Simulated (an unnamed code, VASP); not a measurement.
**One calculation of NaPd, two programs**

Contents of INCAR:

```
PREC = Accurate
ENCUT = 600
EDIFF = 1E-6
ISMEAR = 0
SIGMA = 0.1
LREAL = F
LASPH = T
NELM = 100
ALGO = Normal
ISIF = 3
LWAVE = F
LCHARG = F
GGA = PE
IBRION = 2
NSW = 90
EDIFFG = -0.04
```

Contents of KPOINTS:

```
Automatic mesh
0
Gamma
  6 6 4
```

Contents of POSCAR:

```
NaPd
1.0
    5.1848790475      0.0000000000      0.0000000000
   -2.5924395237      4.4902369707      0.0000000000
    0.0000000000      0.0000000000      4.7355336922
Na Pd
3 3
Direct
    0.2500000000      0.0000000000      0.0000000000
    0.0000000000      0.2500000000      0.0000000000
    0.7500000000      0.7500000000      0.0000000000
    0.2500000000      0.0000000000      0.5000000000
    0.0000000000      0.2500000000      0.5000000000
    0.7500000000      0.7500000000      0.5000000000
```

Input for the unnamed code:

```yaml
crystal:
  lattice:
    - [5.1848790475, 0.0, 0.0]
    - [-2.5924395237, 4.4902369707, 0.0]
    - [0.0, 0.0, 4.7355336922]
  atoms:
    - { symbol: Na, position: [0.25, 0.0, 0.0] }
    - { symbol: Na, position: [0.0, 0.25, 0.0] }
    - { symbol: Na, position: [0.75, 0.75, 0.0] }
    - { symbol: Pd, position: [0.25, 0.0, 0.5] }
    - { symbol: Pd, position: [0.0, 0.25, 0.5] }
    - { symbol: Pd, position: [0.75, 0.75, 0.5] }
basis:
  ecutwfc: 420
kpoints:
  mp_grid: { grid: [6, 6, 4] }
hamiltonian:
  xc: pbe
scf:
  occupations: { method: gaussian, width: 0.1 }
  lower_state_search: "off"
output:
  forces: true
  stress: true
  eigenvalues: true
relax:
  adjacent_minimum: "off"
  f_tol: 0.04
  max_steps: 70
  cell: { stress_tol: 0.4 }
```

Alike in both runs: task relaxation of cell and atoms; functional PBE; k mesh 6 × 6 × 4; occupations gaussian, width 0.1 eV; no spin polarisation.

```csv
,VASP,unnamed code
version,VASP 6.6.1,unnamed code
potentials or method,"VASP PAW PBE potentials, release 64 (Na_pv, Pd)","scalar-relativistic, plane waves, PAW"
plane-wave cutoff (eV),600,420
valence electrons in the cell,51,81
```

|  | VASP | unnamed code | unnamed code less VASP |
| --- | --- | --- | --- |
| gap on the k mesh at the Fermi level, each at its own relaxed structure (eV) | none | none | - |
| relaxed volume (Å³/atom) | 18.96 | 18.93 | -0.032 |
| relaxed length of the cell vector where the two differ most in proportion (Å) | 4.949 | 4.946 | -0.0033 |

A gap of «none» marks a metal or a gap that the smearing closes. VASP's potentials hold 51 valence electrons a cell and the unnamed code's 81, so a difference there can come from the potentials and not from the codes.

Run times:

|  | unnamed code | VASP |
| --- | --- | --- |
| wall time | 157 s | not given |
| run on | 1 thread | 1 core |
| processor | Arm Neoverse N1 | Intel Xeon Platinum 8559C (Emerald Rapids) |
| launch command | `dft run input.yaml --threads 1 --pin off --max-ram 2560MiB --backend cpu --events-out ev --progress --plain --runs-dir out` | `mpirun -np 1 vasp_std > vasp.out` |

Each run was timed once on a shared host, so it is rough. The unnamed code's time covers its whole relaxation, of 9 steps. The unnamed code was a development build. These times show the scale of the cost.
